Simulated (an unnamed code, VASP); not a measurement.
# GaP: VASP beside the unnamed code

The input POSCAR:

```
GaP
1.0
    0.0000000000      2.8615125000      2.7252500000
    2.8615125000      0.0000000000      2.7252500000
    2.8615125000      2.8615125000      0.0000000000
Ga P
1 1
Direct
    0.0000000000      0.0000000000      0.0000000000
    0.7500000000      0.7500000000      0.7500000000
```

File INCAR.step1:

```
PREC = Accurate ; ENCUT = 520
ISMEAR = 0 ; SIGMA = 0.05
LREAL = False ; LASPH = True
NELM = 80 ; NBANDS = 16
GGA = PE ; ALGO = Normal
EDIFF = 1E-4 ; LWAVE = True
LCHARG = False
```

INCAR.step2

```
PREC = Accurate ; ENCUT = 520
EDIFF = 1E-6 ; ISMEAR = 0
SIGMA = 0.05 ; LREAL = False
LASPH = True ; NELM = 80
ALGO = Normal ; ISIF = 2
LWAVE = False ; LCHARG = False
METAGGA = R2SCAN ; LMIXTAU = True
NBANDS = 16 ; ISTART = 1
```

KPOINTS

```
Automatic mesh
0
Gamma
  8 8 8
```

Input for the unnamed code:

```yaml
crystal:
  lattice:
    - [0.0, 2.8615125, 2.72525]
    - [2.8615125, 0.0, 2.72525]
    - [2.8615125, 2.8615125, 0.0]
  atoms:
    - { symbol: Ga, position: [0.0, 0.0, 0.0] }
    - { symbol: P, position: [0.75, 0.75, 0.75] }
basis:
  ecutwfc: 500
kpoints:
  mp_grid: { grid: [8, 8, 8] }
hamiltonian:
  xc: r2scan
scf:
  occupations: { method: gaussian, width: 0.05 }
output:
  forces: true
  stress: true
  eigenvalues: true
```

Change from the starting cell: strain +0.050 along x and y, +0.000 along z, atoms carried along.

Alike in both runs: task single point; functional r2SCAN; k mesh 8 × 8 × 8; occupations gaussian, width 0.05 eV; no spin polarisation.

|  | VASP | unnamed code |
| --- | --- | --- |
| version | VASP 6.6.1 | unnamed code |
| potentials or method | VASP PAW PBE potentials, release 64 (Ga_d, P) | scalar-relativistic, plane waves, PAW |
| plane-wave cutoff (eV) | 520 | 500 |
| valence electrons in the cell | 18 | 18 |

The unnamed code gave:

```
gap on the k mesh at the Fermi level (eV)                     : 1.34
least direct gap on the mesh (eV)                             : 1.34
pressure (GPa)                                                : -6.9
traceless stress, the component that is largest in VASP (GPa) : 2.36
```

Question: What did VASP give for the same quantities?

Answer: gap on the k mesh at the Fermi level (eV): 1.32; least direct gap on the mesh (eV): 1.32; pressure (GPa): -6.9; traceless stress, the component that is largest in VASP (GPa): 2.37.

VASP's potentials were made for PBE, not for r2SCAN.

Run times:

- unnamed code: 4.1 s of wall time on 2 threads of an Arm Neoverse V1, started by `dft run input.yaml --threads 2 --pin off --max-ram 5120MiB --backend cpu --events-out ev --progress --plain --runs-dir out`.

Each run was timed once on a shared host, so it is rough. A run may also have computed things that aren't shown. The unnamed code was a development build.
